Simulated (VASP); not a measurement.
# Re4RuW (P6/mmm) in VASP: a series of runs, part 2 of 2

VASP 6.6.1. Earlier steps stand in the parts before.

### 5 Relaxation of cell and atoms, PBE

Input file INCAR:

```
PREC = Accurate ; ENCUT = 600
EDIFF = 1E-6 ; ISMEAR = 0
SIGMA = 0.1 ; LREAL = F
LASPH = T ; NELM = 100
ALGO = Normal ; ISIF = 3
LWAVE = F ; LCHARG = F
GGA = PE ; IBRION = 2
NSW = 90 ; EDIFFG = -0.04
```

Input file KPOINTS:

```
regular mesh
0
Gamma
  6 6 4
```

Input file POSCAR:

```
Re4RuW
1.0
    4.3713488550      0.0000000000      0.0000000000
   -2.1856744275      3.7856991573      0.0000000000
    0.0000000000      0.0000000000      5.5740471540
Re Ru W
4 1 1
Direct
    0.3333333333      0.6666666667      0.2392365577
    0.3333333333      0.6666666667      0.7607634423
    0.6666666667      0.3333333333      0.7607634423
    0.6666666667      0.3333333333      0.2392365577
    0.0000000000      0.0000000000      0.5000000000
    0.0000000000      0.0000000000      0.0000000000
```

Started as:

```sh
$ cat potpaw_PBE.64/Re/POTCAR potpaw_PBE.64/Ru_pv/POTCAR potpaw_PBE.64/W_sv/POTCAR > POTCAR
$ mpirun -np 1 vasp_std > vasp.out
```

Run time: 7.9 min. Hardware: 1 thread of Intel Xeon Platinum 8259CL at 2.50GHz (Skylake/Cascade Lake), shared host; peak memory 0.3 GiB.

It converged, with:

| Item | Value |
| --- | --- |
| Free energy | -70.9023 eV |
| Relaxed volume | 15.26 Å³/atom |
| Relaxed cell | a = 4.386 Å, b = 4.386 Å, c = 5.495 Å, α = 90.00°, β = 90.00°, γ = 120.00° |
| Space group after relaxing (to 0.1 Å) | P6/mmm (No. 191) |
| Energy gained by relaxing | 7.4 meV/atom |
| Ionic steps | 7 |
| Pressure after relaxing | 0.1 GPa |
| Largest force after relaxing | 0.004 eV/Å |
| Band gap on the k mesh | zero (bands 28 and 29 overlap by 0.86 eV) |

Forces on the atoms (eV/Å):
```
Re   0.000  0.000  0.004
Re   0.000  0.000 -0.004
Re   0.000  0.000 -0.004
Re   0.000  0.000  0.004
Ru   0.000  0.000  0.000
W    0.000  0.000  0.000
```

The path:
| step | energy change (eV) | largest force (eV/Å) | pressure (GPa) | volume (Å³) |
| --- | --- | --- | --- | --- |
| 1 | 0.0000 | 0.4123 | -0.97 | 92.24 |
| 2 | -0.0304 | 0.2020 | 2.21 | 90.99 |
| 3 | -0.0362 | 0.2708 | 1.21 | 91.34 |
| 4 | -0.0327 | 0.0898 | -3.38 | 92.47 |
| 5 | -0.0419 | 0.0992 | -0.82 | 91.83 |
| 6 | -0.0431 | 0.0581 | 0.73 | 91.33 |
| 7 | -0.0444 | 0.0045 | 0.10 | 91.54 |

Final structure:
```cif
data_structure
_symmetry_space_group_name_H-M 'P 1'
_symmetry_Int_Tables_number 1
_cell_length_a 4.3857
_cell_length_b 4.3857
_cell_length_c 5.4955
_cell_angle_alpha 90.000
_cell_angle_beta 90.000
_cell_angle_gamma 120.000
_cell_volume 91.54
loop_
_atom_site_label
_atom_site_type_symbol
_atom_site_fract_x
_atom_site_fract_y
_atom_site_fract_z
_atom_site_occupancy
Re1 Re 0.33333 0.66667 0.24418 1
Re2 Re 0.33333 0.66667 0.75582 1
Re3 Re 0.66667 0.33333 0.75582 1
Re4 Re 0.66667 0.33333 0.24418 1
Ru1 Ru 0.00000 0.00000 0.50000 1
W1 W 0.00000 0.00000 0.00000 1
```

Levels at points of the mesh, in eV from the Fermi level:
| k point | band 24 | band 25 | band 26 | band 27 | band 28 | band 29 | band 30 | band 31 | band 32 | band 33 |
| --- | --- | --- | --- | --- | --- | --- | --- | --- | --- | --- |
| (0.00, 0.00, 0.00) | -0.88 | -0.88 | -0.81 | -0.81 | -0.13 | -0.13 | 0.02 | 0.02 | 2.50 | 2.50 |
| (0.50, 0.00, 0.00) | -1.25 | -0.74 | -0.36 | -0.19 | 0.32 | 1.05 | 1.06 | 1.95 | 2.06 | 2.61 |
| (0.00, 0.00, 0.50) | -0.61 | -0.61 | -0.47 | -0.34 | 0.06 | 0.06 | 0.06 | 0.81 | 0.84 | 0.84 |
| (0.50, 0.00, 0.50) | -1.32 | -1.27 | -1.26 | -0.57 | -0.28 | 0.38 | 0.60 | 0.86 | 1.68 | 1.72 |

Caveat: spin-orbit coupling is left out, which moves the levels of the heavy elements.

### 6 Single point, PBE

This run uses another cell than the first one, of 15.25 Å³/atom.

Input file INCAR:

```
SYSTEM = Re4RuW
PREC = Accurate ; ENCUT = 520
EDIFF = 1E-6 ; ISMEAR = 0
SIGMA = 0.1 ; LREAL = .False.
LASPH = .True. ; NELM = 100
ALGO = Fast ; ISIF = 2
LWAVE = .False. ; LCHARG = .False.
GGA = PE ; NBANDS = 37
```

Input file KPOINTS:

```
regular mesh
0
Gamma
  12 12 8
  0 0 0
```

Input file POSCAR:

```
Re4RuW
1.0
    4.3940273067      0.0000000000      0.0000000000
   -2.1970136533      3.8053392726      0.0000000000
    0.0000000000      0.0000000000      5.4730268733
Re Ru W
4 1 1
Direct
    0.3333333333      0.6666666667      0.2450383311
    0.3333333333      0.6666666667      0.7549616689
    0.6666666667      0.3333333333      0.7549616689
    0.6666666667      0.3333333333      0.2450383311
    0.0000000000      0.0000000000      0.5000000000
    0.0000000000      0.0000000000      0.0000000000
```

Potentials or basis: VASP PAW PBE potentials, release 64 (Re, Ru_pv, W_sv).

Started as:

```sh
$ cat potpaw_PBE.64/Re/POTCAR potpaw_PBE.64/Ru_pv/POTCAR potpaw_PBE.64/W_sv/POTCAR > POTCAR
$ mpirun -np 1 vasp_std > vasp.out
```

Wall time 13 min (1 thread of Intel Xeon Platinum 8259CL at 2.50GHz (Skylake/Cascade Lake), shared host); peak memory 0.45 GiB.

It converged, with:

| Quantity | Value |
| --- | --- |
| Free energy | -70.9412 eV |
| Pressure | -0.4 GPa |
| Largest force | 0.017 eV/Å |
| Band gap on the k mesh | zero (bands 28 and 29 overlap by 1.13 eV) |

Forces in eV/Å, atoms in the order of the input:
```
Re   0.000  0.000 -0.017
Re   0.000  0.000  0.017
Re   0.000  0.000  0.017
Re   0.000  0.000 -0.017
Ru   0.000  0.000  0.000
W    0.000  0.000  0.000
```

Stress tensor (GPa, compression positive):
```
-0.62  0.00  0.00
 0.00 -0.62  0.00
 0.00  0.00  0.05
```

Levels at points of the mesh, in eV from the Fermi level:
```csv
k point,band 24,band 25,band 26,band 27,band 28,band 29,band 30,band 31,band 32,band 33
"(0.00, 0.00, 0.00)",-0.87,-0.87,-0.79,-0.79,-0.05,-0.05,0.08,0.08,2.50,2.50
"(0.50, 0.00, 0.00)",-1.21,-0.72,-0.32,-0.14,0.38,1.04,1.08,1.97,2.07,2.62
"(0.00, 0.00, 0.50)",-0.58,-0.58,-0.45,-0.35,0.02,0.05,0.05,0.83,0.85,0.85
"(0.50, 0.00, 0.50)",-1.28,-1.26,-1.24,-0.53,-0.27,0.37,0.59,0.87,1.68,1.70
```

Caveat: spin-orbit coupling is left out, which moves the levels of the heavy elements.

### 7 Single point, PBE, collinear spin, ferromagnetic start

This run uses another cell than the first one, of 15.27 Å³/atom.

Input file INCAR:

```
SYSTEM = Re4RuW
PREC = Accurate ; ENCUT = 520
EDIFF = 1E-6 ; ISMEAR = 0
SIGMA = 0.1 ; LREAL = .False.
LASPH = .True. ; NELM = 150
ALGO = Normal ; ISIF = 2
LWAVE = .False. ; LCHARG = .True.
ISPIN = 2 ; MAGMOM = 1 1 1 1 1 0
LORBIT = 11 ; LMAXMIX = 4
GGA = PE ; LELF = .True.
LVHAR = .True. ; NBANDS = 41
```

Input file KPOINTS:

```
Automatic mesh
0
Gamma
  6 6 4
  0 0 0
```

Input file POSCAR:

```
Re4RuW
1.0
    4.3895706999      0.0000000000      0.0000000000
   -2.1947853499      3.8014797378      0.0000000000
    0.0000000000      0.0000000000      5.4913067532
Re Ru W
4 1 1
Direct
    0.3333333333      0.6666666667      0.2444363136
    0.3333333333      0.6666666667      0.7555636864
    0.6666666667      0.3333333333      0.7555636864
    0.6666666667      0.3333333333      0.2444363136
    0.0000000000      0.0000000000      0.5000000000
    0.0000000000      0.0000000000      0.0000000000
```

Started as:

```sh
$ cat potpaw_PBE.64/Re/POTCAR potpaw_PBE.64/Ru_pv/POTCAR potpaw_PBE.64/W_sv/POTCAR > POTCAR
$ mpirun -np 1 vasp_std > vasp.out
```

Run time: 3.4 min. Hardware: 1 thread of Intel Xeon Platinum 8259CL at 2.50GHz (Skylake/Cascade Lake), shared host; peak memory 0.34 GiB.

Results (log left out):

| Item | Value |
| --- | --- |
| Free energy | -70.8988 eV |
| Pressure | -0.4 GPa |
| Largest force | 0.018 eV/Å |
| Band gap on the k mesh | zero (filled and empty bands overlap) |
| Net moment | 0.00 μB per cell |
| Valence electrons inside the program's atomic spheres | Re 6.15; Ru 12.59; W 11.98 |

Forces on the atoms (eV/Å):
```
Re   0.000  0.000 -0.018
Re   0.000  0.000  0.018
Re   0.000  0.000  0.018
Re   0.000  0.000 -0.018
Ru   0.000  0.000  0.000
W    0.000  0.000  0.000
```

Stress tensor (GPa, compression positive):
```
-0.58  0.00  0.00
 0.00 -0.58  0.00
 0.00  0.00  0.07
```

Levels at points of the mesh, in eV from the Fermi level:
Spin up:
| k point | band 25 | band 26 | band 27 | band 28 | band 29 | band 30 | band 31 | band 32 |
| --- | --- | --- | --- | --- | --- | --- | --- | --- |
| (0.00, 0.00, 0.00) | -0.88 | -0.81 | -0.81 | -0.11 | -0.11 | 0.03 | 0.03 | 2.49 |
| (0.50, 0.00, 0.00) | -0.74 | -0.36 | -0.18 | 0.33 | 1.05 | 1.05 | 1.95 | 2.06 |
| (0.00, 0.00, 0.50) | -0.60 | -0.46 | -0.35 | 0.05 | 0.05 | 0.05 | 0.81 | 0.84 |
| (0.50, 0.00, 0.50) | -1.27 | -1.26 | -0.56 | -0.28 | 0.37 | 0.59 | 0.86 | 1.67 |
Spin down:
```tsv
k point	band 26	band 27	band 28	band 29	band 30	band 31
(0.00, 0.00, 0.00)	-0.81	-0.81	-0.11	-0.11	0.03	0.03
(0.50, 0.00, 0.00)	-0.36	-0.18	0.33	1.05	1.05	1.95
(0.00, 0.00, 0.50)	-0.46	-0.35	0.04	0.05	0.05	0.81
(0.50, 0.00, 0.50)	-1.26	-0.56	-0.28	0.37	0.59	0.86
```

Caveat: spin-orbit coupling is left out, which moves the levels of the heavy elements.

### 8 Overview

| task | spin | cell | k mesh | cutoff (eV) | gap on the mesh (eV) | pressure (GPa) | largest force (eV/Å) |
| --- | --- | --- | --- | --- | --- | --- | --- |
| single point | off | a = 4.371, b = 4.371, c = 5.574 Å, angles 90.0, 90.0, 120.0°, 6 atoms, atomic positions A | 6 × 6 × 2 | 520 | none | -0.4 | 0.03 |
| single point | off | a = 3.538, b = 3.538, c = 9.003 Å, angles 90.0, 90.0, 120.0°, 6 atoms, atomic positions B | 6 × 6 × 2 | 520 | none | 175.5 | 14.27 |
| single point | off | a = 4.390, b = 4.390, c = 5.491 Å, angles 90.0, 90.0, 120.0°, 6 atoms, atomic positions C | 6 × 6 × 4 | 520 | none | -0.4 | 0.02 |
| relaxation of cell and atoms | off | relaxed from a = 4.371, b = 4.371, c = 5.574 Å, angles 90.0, 90.0, 120.0°, 6 atoms, atomic positions A | 6 × 6 × 4 | 600 | none | 0.1 | - |
| single point | off | a = 4.394, b = 4.394, c = 5.473 Å, angles 90.0, 90.0, 120.0°, 6 atoms, atomic positions D | 12 × 12 × 8 | 520 | none | -0.4 | 0.02 |
| single point | collinear, ferromagnetic start | a = 4.390, b = 4.390, c = 5.491 Å, angles 90.0, 90.0, 120.0°, 6 atoms, atomic positions C | 6 × 6 × 4 | 520 | none | -0.4 | 0.02 |

Alike in all rows: level PBE; potentials or basis VASP PAW PBE potentials, release 64 (Re, Ru_pv, W_sv); smearing gaussian 0.1 eV.

Caveats: some runs use coarse meshes; spin-orbit coupling is left out, which moves the levels of the heavy elements; atoms lie so close that the PAW spheres overlap strongly, which falsifies energies and pressures (at least some runs); the stress differs along the axes, from 85 to 221 GPa (at least some runs); forces of over 1 eV/Å act on the atoms, so gaps and moduli don't describe the material at rest (at least some runs).

Total energies depend on the potentials used, so only differences within one code and one set of settings carry meaning.
